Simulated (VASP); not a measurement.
# AlGaAs2 (P6mm) in VASP: single point with PBE

Aim: the single point of AlGaAs2 with PBE.

Everything below comes from runs of VASP 6.6.1. Logs are shortened: lines on timing, memory, paths and dates and some standing lists are left out, and cuts for length are marked.

## 1. The cell of the first run

Symmetry: P6mm, No. 183, hexagonal system. The conventional cell has a = 4.578 Å, b = 4.578 Å, c = 5.500 Å, α = 90.00°, β = 90.00°, γ = 120.00°. Al (site symmetry 6mm) has 2 Ga at 2.69 to 2.81 Å and 6 As at 3.13 Å within 3.5 Å. Ga (site symmetry 6mm) has 2 Al at 2.69 to 2.81 Å and 6 As at 2.87 Å within 3.5 Å. Within 3.5 Å of As (site symmetry 3m) lie 3 As at 2.64 Å and 3 Ga at 2.87 Å and 3 Al at 3.13 Å.

## 2. Single point, PBE

The input, INCAR:

```
ALGO = Normal ; EDIFF = 1E-6
ENCUT = 520 ; GGA = PE
ISIF = 2 ; ISMEAR = 0
LASPH = T ; LCHARG = F
LREAL = F ; LWAVE = F
NBANDS = 21 ; NELM = 60
PREC = Accurate ; SIGMA = 0.1
```

The input, KPOINTS:

```
k-points
0
Gamma
  6 6 4
```

The input, POSCAR:

```
AlGaAs2
1.0
    4.5778589800      0.0000000000      0.0000000000
   -2.2889294900      3.9645421700      0.0000000000
    0.0000000000      0.0000000000      5.4996602800
Al Ga As
1 1 2
Direct
    0.0000000000      0.0000000000      0.9054637800
    0.0000000000      0.0000000000      0.4163405900
    0.3333333300      0.6666666700      0.2112079200
    0.6666666700      0.3333333300      0.2112079200
```

Potentials or basis: VASP PAW PBE potentials, release 64 (Al, Ga_d, As).

The run is started by

```sh
cat potpaw_PBE.64/Al/POTCAR potpaw_PBE.64/Ga_d/POTCAR potpaw_PBE.64/As/POTCAR > POTCAR
mpirun -np 1 vasp_std > vasp.out
```

OUTCAR:

```text
EDIFF = 1E-6
   ENCUT = 520
   GGA = PE
   ISIF = 2
   ISMEAR = 0
   LASPH = T
   LREAL = F
   NELM = 60
   PREC = Accurate

 ion  position               nearest neighbor table
   1  0.000  0.000  0.905-   2 2.69   2 2.81   3 3.13   4 3.13   3 3.13   4 3.13   4 3.13   3 3.13

   2  0.000  0.000  0.416-   1 2.69   1 2.81   4 2.87   3 2.87   3 2.87   4 2.87   4 2.87   3 2.87

   3  0.333  0.667  0.211-   4 2.64   4 2.64   4 2.64   2 2.87   2 2.87   2 2.87   1 3.13   1 3.13
                             1 3.13
   4  0.667  0.333  0.211-   3 2.64   3 2.64   3 2.64   2 2.87   2 2.87   2 2.87   1 3.13   1 3.13
                             1 3.13

  LATTYP: Found a hexagonal cell.
 ALAT       =     4.5778589800
 C/A-ratio  =     1.2013607898

  Lattice vectors:

 A1 = (   4.5778589800,   0.0000000000,   0.0000000000)
 A2 = (  -2.2889294900,   3.9645421700,   0.0000000000)
 A3 = (   0.0000000000,   0.0000000000,   5.4996602800)

Analysis of symmetry for initial positions (statically):
=====================================================================
 Subroutine PRICEL returns:
 Original cell was already a primitive cell.

 Routine SETGRP: Setting up the symmetry group for a
 hexagonal supercell.

 Subroutine GETGRP returns: Found 12 space group operations
 (whereof 12 operations were pure point group operations)
 out of a pool of 24 trial point group operations.

The static configuration has the point symmetry C_6v.

Analysis of symmetry for dynamics (positions and initial velocities):
=====================================================================
 Subroutine PRICEL returns:
 Original cell was already a primitive cell.

 Routine SETGRP: Setting up the symmetry group for a
 hexagonal supercell.

 Subroutine GETGRP returns: Found 12 space group operations
 (whereof 12 operations were pure point group operations)
 out of a pool of 24 trial point group operations.

The dynamic configuration has the point symmetry C_6v.

 Subroutine INISYM returns: Found 12 space group operations
 (whereof 12 operations are pure point group operations),
 and found     1 'primitive' translations

----------------------------------------------------------------------------------------

                                     Primitive cell

  volume of cell :      99.8140

  direct lattice vectors                    reciprocal lattice vectors
     4.577858980  0.000000000  0.000000000     0.218442727  0.126117967  0.000000000
    -2.288929490  3.964542170  0.000000000     0.000000000  0.252235935  0.000000000
     0.000000000  0.000000000  5.499660280     0.000000000  0.000000000  0.181829413

  length of vectors
     4.577858980  4.577858979  5.499660280     0.252235935  0.252235935  0.181829413

  position of ions in fractional coordinates (direct lattice)
     0.000000000  0.000000000  0.905463780
     0.000000000  0.000000000  0.416340590
     0.333333330  0.666666670  0.211207920
     0.666666670  0.333333330  0.211207920

  ion indices of the primitive-cell ions
   primitive index   ion index
                 1           1
                 2           2
                 3           3
                 4           4

----------------------------------------------------------------------------------------

 KPOINTS: k-points

Automatic generation of k-mesh.
 Grid dimensions read from file:
 generate k-points for:    6    6    4

 Generating k-lattice:

  Cartesian coordinates                     Fractional coordinates (reciprocal lattice)
     0.036407121  0.021019661  0.000000000     0.166666667  0.000000000  0.000000000
     0.000000000  0.042039322  0.000000000     0.000000000  0.166666667  0.000000000
     0.000000000  0.000000000  0.045457353     0.000000000  0.000000000  0.250000000

  Length of vectors
     0.042039322  0.042039322  0.045457353

  Shift w.r.t. Gamma in fractional coordinates (k-lattice)
     0.000000000  0.000000000  0.000000000

 Subroutine IBZKPT returns following result:
 ===========================================

 Found     21 irreducible k-points:

 Following reciprocal coordinates:
            Coordinates               Weight
  0.000000  0.000000  0.000000      1.000000
  0.166667 -0.000000  0.000000      6.000000
  0.333333  0.000000  0.000000      6.000000
  0.500000  0.000000  0.000000      3.000000
  0.166667  0.166667  0.000000      6.000000
  0.333333  0.166667  0.000000     12.000000
[... 13 lines left out ...]
  0.333333  0.166667  0.500000     12.000000
  0.333333  0.333333  0.500000      2.000000
   k-points           NKPTS =     21   k-points in BZ     NKDIM =     21   number of bands    NBANDS=     21
   number of dos      NEDOS =    301   number of ions     NIONS =      4
   total plane-waves  NPLWV =  54432
   dimension x,y,z NGX =    36 NGY =   36 NGZ =   42
   dimension x,y,z NGXF=    72 NGYF=   72 NGZF=   84
   ions per type =               1   1   2
   NGX,Y,Z   is equivalent  to a cutoff of  13.07, 13.07, 12.70 a.u.
   NGXF,Y,Z  is equivalent  to a cutoff of  26.15, 26.15, 25.39 a.u.
 SYSTEM =  unknown system
   PREC   = accura    normal or accurate (medium, high low for compatibility)
   ISTART =      0    job   : 0-new  1-cont  2-samecut
   ICHARG =      2    charge: 1-file 2-atom 10-const
   ISPIN  =      1    spin polarized calculation?
   LNONCOLLINEAR =      F non collinear calculations
   LSORBIT =      F    spin-orbit coupling
   LASPH  =      T    aspherical Exc in radial PAW
   ENCUT  =  520.0 eV  38.22 Ry    6.18 a.u.   8.51  8.51 10.23*2*pi/ulx,y,z
   NELM   =     60;   NELMIN=  2; NELMDL= -5     # of ELM steps
   EDIFF  = 0.1E-05   stopping-criterion for ELM
   LREAL  =      F    real-space projection
   EDIFFG = 0.1E-04   stopping-criterion for IOM
   NSW    =      0    number of steps for IOM
   IBRION =     -1    ionic relax: 0-MD 1-quasi-New 2-CG
   NFREE  =      0    steps in history (QN), initial steepest desc. (CG)
   ISIF   =      2    stress and relaxation
   ISYM   =      2    0-nonsym 1-usesym 2-fastsym
   POTIM  = 0.5000    time-step for ionic-motion
   TEBEG  =    0.0;   TEEND  =   0.0 temperature during run
   PSTRESS=    0.0 pullay stress
   NELECT =      26.0000    total number of electrons
   NUPDOWN=      -1.0000    fix difference up-down
   EMIN   =  10.00;   EMAX   =-10.00  energy-range for DOS
   EFERMI =   0.00;   METHOD = LEGACY
   ISMEAR =     0;   SIGMA  =   0.10  broadening in eV -4-tet -1-fermi 0-gaus
   EFERMI_NEDOS =   21; number of points for ismear=-14 and -15
   IALGO  =     38    algorithm
   IMIX   =      4    mixing-type and parameters
     AMIX     =   0.40;   BMIX     =  1.00
     AMIX_MAG =   1.60;   BMIX_MAG =  1.00
  volume/ion in A,a.u.               =      24.95       168.39
  Fermi-wavevector in a.u.,A,eV,Ry     =   1.045528  1.975761 14.872909  1.093128
  Thomas-Fermi vector in A             =   2.180327
   LORBIT       =      0    0 simple, 1 ext, 2 COOP (PROOUT), +10 PAW based schemes
   GGA     = PE    functional components
   LHFCALC =     F    Hartree Fock is set to
   AEXX    =    0.0000 exact exchange contribution
   IVDW    =     0    specifies the selected vdW correction
   LEPSILON=     F    determine dielectric tensor
   LRPA    =     F    only Hartree local field effects (RPA)
 non-spin polarized calculation
 Gauss-broadening in eV      SIGMA  =   0.10
  energy-cutoff  :      520.00
  volume of cell :       99.81
 maximum number of plane-waves:      2727
 NGX is ok and might be reduce to    36
   NGX = 17   NGY = 17   NGZ = 21

 number of electron      25.9999984 magnetization

 Free energy of the ion-electron system (eV)
  ---------------------------------------------------
  ext. energy  EPLUGINS =         0.00000000
  ---------------------------------------------------
  free energy    TOTEN  =       -14.27918209 eV

  energy without entropy =      -14.26622797  energy(sigma->0) =      -14.27270503

 E-fermi :   3.8703     XC(G=0):  -8.9711

 val. band max:        3.8032562969   @ k =   0.1667   0.1667   0.0000
 cond. band min:       3.8855457206   @ k =   0.3333   0.0000   0.2500
 fundamental gap:      0.0822894237
 Fermi energy:         3.8702862176

 k-point     1 :       0.0000    0.0000    0.0000
  band No.  band energies     occupation
      1     -11.0624      2.00000
      2     -11.0624      2.00000
      3     -11.0610      2.00000
      4     -11.0313      2.00000
      5     -11.0313      2.00000
      6      -9.8135      2.00000
[... 13 lines left out ...]
     20       9.1591      0.00000
     21       9.3247      0.00000

 k-point     2 :       0.1667   -0.0000    0.0000
  band No.  band energies     occupation
      1     -11.0661      2.00000
      2     -11.0595      2.00000
      3     -11.0593      2.00000
      4     -11.0381      2.00000
      5     -11.0319      2.00000
      6      -9.5688      2.00000
[... 13 lines left out ...]
     20       9.1600      0.00000
     21      10.2395      0.00000

 k-point     3 :       0.3333    0.0000    0.0000
  band No.  band energies     occupation
      1     -11.0742      2.00000
      2     -11.0579      2.00000
      3     -11.0533      2.00000
      4     -11.0459      2.00000
      5     -11.0334      2.00000
      6      -8.8736      2.00000
[... 13 lines left out ...]
     20       9.6745      0.00000
     21      10.3480      0.00000

 k-point     4 :       0.5000    0.0000    0.0000
  band No.  band energies     occupation
      1     -11.0783      2.00000
      2     -11.0593      2.00000
      3     -11.0501      2.00000
      4     -11.0465      2.00000
      5     -11.0344      2.00000
      6      -8.1467      2.00000
[... 13 lines left out ...]
     20       9.4112      0.00000
     21      10.7455      0.00000

 k-point     5 :       0.1667    0.1667    0.0000
  band No.  band energies     occupation
      1     -11.0698      2.00000
      2     -11.0628      2.00000
      3     -11.0522      2.00000
      4     -11.0443      2.00000
      5     -11.0335      2.00000
      6      -9.0957      2.00000
[... 13 lines left out ...]
     20       9.4005      0.00000
     21      10.3703      0.00000

 k-point     6 :       0.3333    0.1667    0.0000
  band No.  band energies     occupation
      1     -11.0749      2.00000
      2     -11.0643      2.00000
      3     -11.0471      2.00000
      4     -11.0465      2.00000
      5     -11.0359      2.00000
      6      -8.2494      2.00000
[... 13 lines left out ...]
     20      10.3943      0.00000
     21      10.6880      0.00000

 k-point     7 :       0.3333    0.3333    0.0000
  band No.  band energies     occupation
      1     -11.0710      2.00000
      2     -11.0710      2.00000
      3     -11.0468      2.00000
      4     -11.0409      2.00000
      5     -11.0409      2.00000
      6      -7.4018      2.00000
[... 13 lines left out ...]
     20       9.9280      0.00000
     21      11.9051      0.00000
[... 219 lines left out ...]
      1     -11.0741      2.00000
      2     -11.0590      2.00000
      3     -11.0533      2.00000
      4     -11.0424      2.00000
      5     -11.0339      2.00000
      6      -8.8263      2.00000
[... 13 lines left out ...]
     20       9.2344      0.00000
     21      10.5361      0.00000

 k-point    18 :       0.5000    0.0000    0.5000
  band No.  band energies     occupation
      1     -11.0781      2.00000
      2     -11.0611      2.00000
      3     -11.0500      2.00000
      4     -11.0423      2.00000
      5     -11.0349      2.00000
      6      -8.1165      2.00000
[... 13 lines left out ...]
     20       8.5844      0.00000
     21       8.7946      0.00000

 k-point    19 :       0.1667    0.1667    0.5000
  band No.  band energies     occupation
      1     -11.0697      2.00000
      2     -11.0632      2.00000
      3     -11.0521      2.00000
      4     -11.0418      2.00000
      5     -11.0340      2.00000
      6      -9.0455      2.00000
[... 13 lines left out ...]
     20       9.5417      0.00000
     21      10.3039      0.00000

 k-point    20 :       0.3333    0.1667    0.5000
  band No.  band energies     occupation
      1     -11.0748      2.00000
      2     -11.0652      2.00000
      3     -11.0475      2.00000
      4     -11.0425      2.00000
      5     -11.0365      2.00000
      6      -8.2112      2.00000
[... 13 lines left out ...]
     20       8.9910      0.00000
     21       9.9844      0.00000

 k-point    21 :       0.3333    0.3333    0.5000
  band No.  band energies     occupation
      1     -11.0712      2.00000
      2     -11.0712      2.00000
      3     -11.0425      2.00000
      4     -11.0416      2.00000
      5     -11.0416      2.00000
      6      -7.3740      2.00000
[... 13 lines left out ...]
     20       9.3509      0.00000
     21       9.6923      0.00000

------------------------ aborting loop because EDIFF is reached ----------------------------------------

  FORCE on cell =-STRESS in cart. coord.  units (eV):
  Direction    XX          YY          ZZ          XY          YZ          ZX
  --------------------------------------------------------------------------------------
  -------------------------------------------------------------------------------------
  Total        2.4734577      2.4734577     -2.0872407      0.0000000     -0.0000000      0.0000000
  in kB       39.7030389     39.7030388    -33.5036249      0.0000000     -0.0000000      0.0000000
  external PRESSURE =      15.3008176 kB  Pullay stress =       0.0000000 kB

 VOLUME and BASIS-vectors are now :
 -----------------------------------------------------------------------------
  energy-cutoff  :      520.00
  volume of cell :       99.81
      direct lattice vectors                 reciprocal lattice vectors
     4.577858980  0.000000000  0.000000000     0.218442727  0.126117967  0.000000000
    -2.288929490  3.964542170  0.000000000     0.000000000  0.252235935  0.000000000
     0.000000000  0.000000000  5.499660280     0.000000000  0.000000000  0.181829413

 POSITION                                       TOTAL-FORCE (eV/Angst)
 -----------------------------------------------------------------------------------
      0.00000      0.00000      4.97974         0.000000      0.000000      0.619830
      0.00000      0.00000      2.28973        -0.000000     -0.000000      0.330071
     -0.00000      2.64303      1.16157         0.000000     -0.000000     -0.474951
      2.28893      1.32151      1.16157         0.000000      0.000000     -0.474951
 -----------------------------------------------------------------------------------
    total drift:                               -0.000000     -0.000000     -0.001415

  FREE ENERGIE OF THE ION-ELECTRON SYSTEM (eV)
  ---------------------------------------------------
  free  energy   TOTEN  =       -14.2791820890 eV

  energy  without entropy=      -14.2662279653  energy(sigma->0) =      -14.27270503
```

It took 68 s on 1 thread of Intel Xeon Platinum 8375C at 2.90GHz (Ice Lake), shared host; peak memory 0.24 GiB.

Results:

```yaml
Free_energy: -14.2792 eV
Pressure: 1.5 GPa
Largest_force: 0.620 eV/Å
Band_gap_on_the_k_mesh: zero (band 13 reaches 4.96 eV, above the bottom of band 14 at 2.67 eV)
```

Forces on the atoms (eV/Å):
```
Al   0.000  0.000  0.620
Ga   0.000  0.000  0.330
As   0.000  0.000 -0.475
As   0.000  0.000 -0.475
```

Levels at points of the mesh, in eV from the Fermi level:
| k point | band 9 | band 10 | band 11 | band 12 | band 13 | band 14 | band 15 | band 16 | band 17 | band 18 |
| --- | --- | --- | --- | --- | --- | --- | --- | --- | --- | --- |
| (0.00, 0.00, 0.00) | -4.84 | -3.67 | -3.67 | -1.82 | -1.82 | -1.20 | 1.66 | 2.43 | 3.89 | 3.89 |
| (0.50, 0.00, 0.00) | -5.26 | -2.93 | -2.81 | -2.45 | 0.50 | 0.68 | 2.56 | 2.63 | 2.83 | 3.08 |
| (0.00, 0.00, 0.50) | -3.64 | -3.64 | -3.07 | -1.60 | -1.60 | -1.08 | 1.44 | 2.18 | 2.18 | 2.71 |
| (0.50, 0.00, 0.50) | -5.19 | -5.12 | -3.63 | -0.57 | 1.09 | 1.76 | 2.48 | 3.52 | 3.61 | 3.86 |
